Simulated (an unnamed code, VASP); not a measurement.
One calculation of WS2, two programs

```
S W
1.0
     3.18122    0.00000    0.00000
    -1.59061    2.75502    0.00000
     0.00000    0.00000   24.54000
S W
2 1
Direct
  0.66667 0.33333 0.31626
  0.66667 0.33333 0.44248
  0.33333 0.66667 0.37950
```

Alike in both runs: task single point; functional PBEsol; dispersion D3(BJ); k mesh 12 × 12 × 1; occupations gaussian, width 0.04 eV; no spin polarisation.

```csv
,VASP,unnamed code
version,VASP 6.6.1,unnamed code
potentials or method,"VASP PAW PBE potentials, release 64 (S, W_sv), cutoff 400 eV","scalar-relativistic, plane waves, PAW"
valence electrons in the cell,26,26
```

```csv
,VASP,unnamed code,unnamed code less VASP
gap on the k mesh at the Fermi level (eV),1.72,1.71,-0.013
least direct gap on the mesh (eV),1.77,1.76,-0.004
rms of the force components (eV/Å),0.057,0.050,-0.0066
```

VASP's potentials were made for PBE, not for PBEsol.

Spin-orbit coupling is off throughout.

How long it took:

|  | VASP | unnamed code |
| --- | --- | --- |
| wall time | not given | 3.9 s |
| run on | 1 core | 2 threads |
| processor | Intel Xeon 6975P-C | Intel Xeon Platinum 8488C (Sapphire Rapids) |
| launch command | `mpirun -np 1 vasp_std > vasp.out` | `dft run input.yaml --threads 2 --pin off --max-ram 5120MiB --backend cpu --events-out ev --progress --plain --runs-dir out` |

Each time is that of a single run on a shared host, so it is rough. A run may also have computed things that aren't shown. The unnamed code was a development build.
